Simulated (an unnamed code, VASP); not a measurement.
**One calculation of TaMo2C3, two programs**

```
CELL_PARAMETERS angstrom
2.36051 1.36284 5.18439
-2.36051 1.36284 5.18439
0.00000 -2.72568 5.18439
ATOMIC_POSITIONS crystal
Ta 0.81638 0.81638 0.81638
Mo 0.55002 0.55002 0.55002
Mo 0.38731 0.38731 0.38731
C 0.57732 0.89231 0.57732
C 0.57732 0.57732 0.89231
C 0.89231 0.57732 0.57732
```

Alike in both runs: functional PBE; k mesh 6 × 6 × 6; occupations gaussian, width 0.1 eV; no spin polarisation.

The unnamed code relaxed the structure, and its values are those at the end. VASP's run is a single point on that final structure, the one shown.

```csv
,VASP,unnamed code
version,VASP 6.6.1,unnamed code
potentials or method,"VASP PAW PBE potentials, release 64 (Ta_pv, Mo_sv, C)","scalar-relativistic, plane waves, PAW"
plane-wave cutoff (eV),520,420
valence electrons in the cell,51,53
```

|  | VASP | unnamed code | unnamed code less VASP |
| --- | --- | --- | --- |
| gap on the k mesh at the Fermi level (eV) | none | none | - |
| pressure (GPa) | 0.3 | 0.0 | -0.27 |
| rms of the force components (eV/Å) | 0.055 | 0.005 | -0.0499 |

A gap of «none» marks a metal or a gap that the smearing closes. VASP's potentials hold 51 valence electrons a cell and the unnamed code's 53, so a difference there can come from the potentials and not from the codes.

Spin-orbit coupling is off throughout.

How long it took:

- unnamed code: 176 s of wall time on 1 thread of an Intel Xeon Platinum 8259CL (Skylake/Cascade Lake), started by `dft run input.yaml --threads 1 --pin off --max-ram 2560MiB --backend cpu --events-out ev --progress --plain --runs-dir out`.

Each run was timed once on a shared host, so it is rough. The unnamed code's time covers its whole relaxation, of 15 steps. The unnamed code was a development build. These times show the scale of the cost.
